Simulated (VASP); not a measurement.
# Cs4P4H7O16 (a cell with a defect) in VASP: single point with PBE

Aim: the single point of Cs4P4H7O16 (a cell with a defect) with PBE.

Everything below comes from runs of VASP 6.6.1. Logs are shortened: lines on timing, memory, paths and dates and some standing lists are left out, and cuts for length are marked.

### 1 The cell of the first run

The cell holds a defect, 31 atoms: a = 8.323 Å, b = 8.323 Å, c = 8.119 Å, α = 100.59°, β = 79.41°, γ = 73.82°.

### 2 Single point, PBE

INCAR reads:

```
PREC = Accurate
ENCUT = 520
EDIFF = 1E-6
ISMEAR = -1
SIGMA = 0.05
LREAL = Auto
LASPH = True
NELM = 120
ALGO = Normal
ISIF = 2
LWAVE = False
LCHARG = False
GGA = PE
NELECT = 160.0
NBANDS = 100
GGA_COMPAT = False
```

KPOINTS reads:

```
regular mesh
0
Gamma
  1 1 1
```

POSCAR reads:

```
Cs4P4H7O16
1.0
   -4.9984530000     -6.6552530000      0.0000000000
    4.9984530000     -6.6552530000      0.0000000000
   -2.4847400000      0.0000000000      7.7298050000
Cs H P O
4 7 4 16
Direct
    0.5595448423      0.6210864576      0.7956216231
    0.3562298770      0.3347130518      0.2629044329
    0.1163147566      0.1956643672      0.6946100193
    0.8661151882      0.8720606557      0.2922712798
    0.9330259837      0.8498063143      0.7264866319
    0.1562171351      0.1437263832      0.2761518564
   -0.0452120615      0.5297015317      0.0223679640
    0.4395249331      0.3369594470      0.7094228121
    0.6849208896      0.6256528782      0.3677453700
    0.7169021185      0.2674331126      0.0912571533
    0.5430736535     -0.0706498403      0.0435586667
    0.0973078676      0.6654129485      0.8275499835
    0.9092313787      0.3460326962      0.2636806491
    0.6098184415      0.1367346948      0.8195678934
    0.4761114855      0.7880778699      0.2414938022
    0.0314033723      0.7513918122      0.6691760012
    1.0388740687      0.2163900061      0.3481459105
    0.2339029385      0.5008550038      0.7208590644
    0.7794476968      0.4557570355      0.4309293701
    0.1291853050      0.8174353569      0.9374363260
    0.0130630412      0.4224575919      0.1349193156
    0.8015714603      0.2314621449      0.1766926850
    0.9488895544      0.6077454826      0.9401013350
    0.4404556784      0.2164089066      0.7277673887
    0.5943942112      0.7310249728      0.3772798926
    0.7704166481      1.0338122821      0.6658123976
    0.3376765762     -0.0637726389      0.3573311358
    0.6467340269      0.2897292451      0.9373328305
    0.6053255264      0.8366782561      0.1029909551
    0.4415288488      0.6299856376      0.1535743787
    0.5414710251      0.0167196252      0.9014845782
```

Potentials or basis: VASP PAW PBE potentials, release 64 (Cs_sv, H, P, O).

Command:

```sh
> cat potpaw_PBE.64/Cs_sv/POTCAR potpaw_PBE.64/H/POTCAR potpaw_PBE.64/P/POTCAR potpaw_PBE.64/O/POTCAR > POTCAR
> mpirun -np 1 vasp_gam > vasp.out
```

OUTCAR:

```text
PREC = Accurate
   ENCUT = 520
   EDIFF = 1E-6
   ISMEAR = -1
   LREAL = Auto
   LASPH = True
   NELM = 120
   ISIF = 2
   GGA = PE
   NELECT = 160.0

 ion  position               nearest neighbor table
   1  0.560  0.621  0.796-
   2  0.356  0.335  0.263-
   3  0.116  0.196  0.695-
   4  0.866  0.872  0.292-
   5  0.933  0.850  0.726-  16 0.95
   6  0.156  0.144  0.276-  17 1.00
   7  0.955  0.530  0.022-  23 1.01
   8  0.440  0.337  0.709-  24 1.04
   9  0.685  0.626  0.368-  25 0.96
  10  0.717  0.267  0.091-  22 1.10
  11  0.543  0.929  0.044-  29 1.05
  12  0.097  0.665  0.828-  18 1.50  20 1.53  23 1.63  16 1.69
  13  0.909  0.346  0.264-  19 1.52  21 1.57  22 1.63  17 1.64
  14  0.610  0.137  0.820-  31 1.48  26 1.56  28 1.58  24 1.74
  15  0.476  0.788  0.241-  27 1.45  30 1.51  29 1.60  25 1.66
  16  0.031  0.751  0.669-   5 0.95  12 1.69
  17  0.039  0.216  0.348-   6 1.00  13 1.64
  18  0.234  0.501  0.721-  12 1.50
  19  0.779  0.456  0.431-  13 1.52
  20  0.129  0.817  0.937-  12 1.53
  21  0.013  0.422  0.135-  13 1.57
  22  0.802  0.231  0.177-  10 1.10  13 1.63
  23  0.949  0.608  0.940-   7 1.01  12 1.63
  24  0.440  0.216  0.728-   8 1.04  14 1.74
  25  0.594  0.731  0.377-   9 0.96  15 1.66
  26  0.770  0.034  0.666-  14 1.56
  27  0.338  0.936  0.357-  15 1.45
  28  0.647  0.290  0.937-  14 1.58
  29  0.605  0.837  0.103-  11 1.05  15 1.60
  30  0.442  0.630  0.154-  15 1.51
  31  0.541  0.017  0.901-  14 1.48

  LATTYP: Found a base centered monoclinic cell.
 ALAT       =     9.9969060000
 B/A-ratio  =     1.3314625545
 C/A-ratio  =     0.8121861289
 COS(beta)  =    -0.3060270211

  Lattice vectors:

 A1 = (   4.9984530000,  -6.6552530000,   0.0000000000)
 A2 = (   4.9984530000,   6.6552530000,   0.0000000000)
 A3 = (  -2.4847400000,   0.0000000000,   7.7298050000)

Analysis of symmetry for initial positions (statically):
=====================================================================
 Subroutine PRICEL returns:
 Original cell was already a primitive cell.

 Routine SETGRP: Setting up the symmetry group for a
 base centered monoclinic supercell.

 Subroutine GETGRP returns: Found  1 space group operations
 (whereof  1 operations were pure point group operations)
 out of a pool of  4 trial point group operations.

The static configuration has the point symmetry C_1 .

Analysis of symmetry for dynamics (positions and initial velocities):
=====================================================================
 Subroutine PRICEL returns:
 Original cell was already a primitive cell.

 Routine SETGRP: Setting up the symmetry group for a
 base centered monoclinic supercell.

 Subroutine GETGRP returns: Found  1 space group operations
 (whereof  1 operations were pure point group operations)
 out of a pool of  4 trial point group operations.

The dynamic configuration has the point symmetry C_1 .

 Subroutine INISYM returns: Found  1 space group operations
 (whereof  1 operations are pure point group operations),
 and found     1 'primitive' translations

----------------------------------------------------------------------------------------

                                     Primitive cell

  volume of cell :     514.2789

  direct lattice vectors                    reciprocal lattice vectors
    -4.998453000 -6.655253000  0.000000000    -0.100030950 -0.075128624 -0.032154873
     4.998453000 -6.655253000  0.000000000     0.100030950 -0.075128624  0.032154873
    -2.484740000  0.000000000  7.729805000     0.000000000  0.000000000  0.129369370

  length of vectors
     8.323276091  8.323276091  8.119348386     0.129168250  0.129168250  0.129369370

  position of ions in fractional coordinates (direct lattice)
     0.559544842  0.621086458  0.795621623
     0.356229877  0.334713052  0.262904433
     0.116314757  0.195664367  0.694610019
     0.866115188  0.872060656  0.292271280
     0.933025984  0.849806314  0.726486632
     0.156217135  0.143726383  0.276151856
[... 23 lines left out ...]
     0.441528849  0.629985638  0.153574379
     0.541471025  0.016719625  0.901484578

  ion indices of the primitive-cell ions
   primitive index   ion index
                 1           1
                 2           2
                 3           3
                 4           4
                 5           5
                 6           6
[... 23 lines left out ...]
                30          30
                31          31

----------------------------------------------------------------------------------------

 KPOINTS: regular mesh

Automatic generation of k-mesh.
 Grid dimensions read from file:
 generate k-points for:    1    1    1

 Generating k-lattice:

  Cartesian coordinates                     Fractional coordinates (reciprocal lattice)
    -0.100030950 -0.075128624 -0.032154873     1.000000000  0.000000000  0.000000000
     0.100030950 -0.075128624  0.032154873     0.000000000  1.000000000 -0.000000000
     0.000000000  0.000000000  0.129369370     0.000000000  0.000000000  1.000000000

  Length of vectors
     0.129168250  0.129168250  0.129369370

  Shift w.r.t. Gamma in fractional coordinates (k-lattice)
     0.000000000  0.000000000  0.000000000

 Subroutine IBZKPT returns following result:
 ===========================================

 Found      1 irreducible k-points:

 Following reciprocal coordinates:
            Coordinates               Weight
  0.000000  0.000000  0.000000      1.000000
   k-points           NKPTS =      1   k-points in BZ     NKDIM =      1   number of bands    NBANDS=    100
   number of dos      NEDOS =    301   number of ions     NIONS =     31
   total plane-waves  NPLWV = 245760
   dimension x,y,z NGX =    64 NGY =   64 NGZ =   60
   dimension x,y,z NGXF=   128 NGYF=  128 NGZF=  120
   ions per type =               4   7   4  16
   NGX,Y,Z   is equivalent  to a cutoff of  12.78, 12.78, 12.29 a.u.
   NGXF,Y,Z  is equivalent  to a cutoff of  25.57, 25.57, 24.57 a.u.
 SYSTEM =  unknown system
   PREC   = accura    normal or accurate (medium, high low for compatibility)
   ISTART =      0    job   : 0-new  1-cont  2-samecut
   ICHARG =      2    charge: 1-file 2-atom 10-const
   ISPIN  =      1    spin polarized calculation?
   LNONCOLLINEAR =      F non collinear calculations
   LSORBIT =      F    spin-orbit coupling
   LASPH  =      T    aspherical Exc in radial PAW
   ENCUT  =  520.0 eV  38.22 Ry    6.18 a.u.  15.48 15.48 15.10*2*pi/ulx,y,z
   NELM   =    120;   NELMIN=  2; NELMDL= -5     # of ELM steps
   EDIFF  = 0.1E-05   stopping-criterion for ELM
   LREAL  =      T    real-space projection
   EDIFFG = 0.1E-04   stopping-criterion for IOM
   NSW    =      0    number of steps for IOM
   IBRION =     -1    ionic relax: 0-MD 1-quasi-New 2-CG
   NFREE  =      0    steps in history (QN), initial steepest desc. (CG)
   ISIF   =      2    stress and relaxation
   ISYM   =      2    0-nonsym 1-usesym 2-fastsym
   POTIM  = 0.5000    time-step for ionic-motion
   TEBEG  =    0.0;   TEEND  =   0.0 temperature during run
   PSTRESS=    0.0 pullay stress
   NELECT =     160.0000    total number of electrons
   NUPDOWN=      -1.0000    fix difference up-down
   EMIN   =  10.00;   EMAX   =-10.00  energy-range for DOS
   EFERMI =   0.00;   METHOD = LEGACY
   ISMEAR =    -1;   SIGMA  =   0.05  broadening in eV -4-tet -1-fermi 0-gaus
   EFERMI_NEDOS =   21; number of points for ismear=-14 and -15
   IALGO  =     38    algorithm
   IMIX   =      4    mixing-type and parameters
     AMIX     =   0.40;   BMIX     =  1.00
     AMIX_MAG =   1.60;   BMIX_MAG =  1.00
  volume/ion in A,a.u.               =      16.59       111.95
  Fermi-wavevector in a.u.,A,eV,Ry     =   1.109299  2.096271 16.742569  1.230544
  Thomas-Fermi vector in A             =   2.245837
   LORBIT       =      0    0 simple, 1 ext, 2 COOP (PROOUT), +10 PAW based schemes
   GGA     = PE    functional components
   LHFCALC =     F    Hartree Fock is set to
   AEXX    =    0.0000 exact exchange contribution
   IVDW    =     0    specifies the selected vdW correction
   LEPSILON=     F    determine dielectric tensor
   LRPA    =     F    only Hartree local field effects (RPA)
 non-spin polarized calculation
  energy-cutoff  :      520.00
  volume of cell :      514.28
 maximum number of plane-waves:      6923
 NGX is ok and might be reduce to    64

 number of electron     159.9999990 magnetization

 Free energy of the ion-electron system (eV)
  ---------------------------------------------------
  ext. energy  EPLUGINS =         0.00000000
  ---------------------------------------------------
  free energy    TOTEN  =      -180.32272499 eV

  energy without entropy =     -180.32272499  energy(sigma->0) =     -180.32272499

 E-fermi :   1.0594     XC(G=0):  -7.9888

 val. band max:       -0.1919193287   @ k =   0.0000   0.0000   0.0000
 cond. band min:       3.7369181796   @ k =   0.0000   0.0000   0.0000
 fundamental gap:      3.9288375083
 Fermi energy:         1.0593728223

 k-point     1 :       0.0000    0.0000    0.0000
  band No.  band energies     occupation
      1     -21.7498      2.00000
      2     -21.0518      2.00000
      3     -20.7010      2.00000
      4     -20.6497      2.00000
      5     -20.2580      2.00000
      6     -20.0014      2.00000
[... 84 lines left out ...]
     91       6.8084      0.00000
     92       6.9738      0.00000
 [bands above 92 left out]

------------------------ aborting loop because EDIFF is reached ----------------------------------------

  FORCE on cell =-STRESS in cart. coord.  units (eV):
  Direction    XX          YY          ZZ          XY          YZ          ZX
  --------------------------------------------------------------------------------------
  -------------------------------------------------------------------------------------
  Total       15.6810473      2.4567375      4.2419867     -1.8788283     -0.8189248      6.6758983
  in kB       48.8525156      7.6536857     13.2154261     -5.8532755     -2.5512669     20.7980001
  external PRESSURE =      23.2405425 kB  Pullay stress =       0.0000000 kB

 VOLUME and BASIS-vectors are now :
 -----------------------------------------------------------------------------
  energy-cutoff  :      520.00
  volume of cell :      514.28
      direct lattice vectors                 reciprocal lattice vectors
    -4.998453000 -6.655253000  0.000000000    -0.100030950 -0.075128624 -0.032154873
     4.998453000 -6.655253000  0.000000000     0.100030950 -0.075128624  0.032154873
    -2.484740000  0.000000000  7.729805000     0.000000000  0.000000000  0.129369370

 POSITION                                       TOTAL-FORCE (eV/Angst)
 -----------------------------------------------------------------------------------
     -1.66930     -7.85740      6.15000         0.095526     -0.053526     -0.500571
     -0.76080     -4.59840      2.03220         0.142494     -0.835215      0.133960
     -1.32930     -2.07630      5.36920        -0.055946      0.780783      0.244917
     -0.69650    -11.56800      2.25920        -0.275799     -0.938164      0.262922
     -2.22110    -11.86520      5.61560         2.193457     -0.216931      0.094091
     -0.74860     -1.99620      2.13460         0.328195      0.980678      0.339850
[... 23 lines left out ...]
      0.56040     -7.13120      1.18710         0.364043      0.275600      0.122233
     -4.86290     -3.71490      6.96830        -0.124157      1.958314      2.099610
 -----------------------------------------------------------------------------------
    total drift:                                0.004411     -0.004923     -0.018058

  FREE ENERGIE OF THE ION-ELECTRON SYSTEM (eV)
  ---------------------------------------------------
  free  energy   TOTEN  =      -180.3227249874 eV

  energy  without entropy=     -180.3227249874  energy(sigma->0) =     -180.32272499
```

Run time: 98 s. Hardware: 1 thread of Intel Xeon (Emerald Rapids), shared host; peak memory 0.53 GiB.

What came out:

- Free energy: -180.3227 eV
- Largest force: 4.060 eV/Å

Forces on the atoms (eV/Å):
```
Cs   0.096 -0.054 -0.501
Cs   0.142 -0.835  0.134
Cs  -0.056  0.781  0.245
Cs  -0.276 -0.938  0.263
H    2.193 -0.217  0.094
H    0.328  0.981  0.340
H   -0.779 -0.541 -0.050
H   -0.847  2.170  0.380
H   -1.226  0.879 -0.172
H   -0.896 -0.979 -0.359
H   -0.881 -0.559 -0.339
P    1.307 -0.658 -0.223
P    0.726  1.610  0.047
P    0.113 -2.151 -3.439
P   -3.945  0.885  0.364
O   -2.238  1.408  0.694
O   -0.481 -0.391 -1.411
O   -0.707 -0.730 -0.343
O    0.194 -1.191 -0.422
O   -0.886  0.816  0.017
O   -0.736  1.898  1.726
O   -0.042 -0.801 -0.527
O    1.651 -0.853 -1.612
O   -0.753 -3.265  0.625
O    2.391 -0.585 -0.184
O    0.978 -0.100  1.188
O    3.401 -0.370  1.053
O   -0.122  1.625 -0.087
O    1.110 -0.071  0.280
O    0.364  0.276  0.122
O   -0.124  1.958  2.100
```

Caveat: the k points lie up to 0.81 Å⁻¹ apart, too coarse for converged energies, forces and pressures; the cell carries a net charge on a neutralising background, which shifts energy and pressure; the cell is charged against a uniform background, so pressure and absolute levels hang on convention; the atoms stand as in a frame of molecular dynamics; spin-orbit coupling is left out, which moves the levels of the heavy elements.
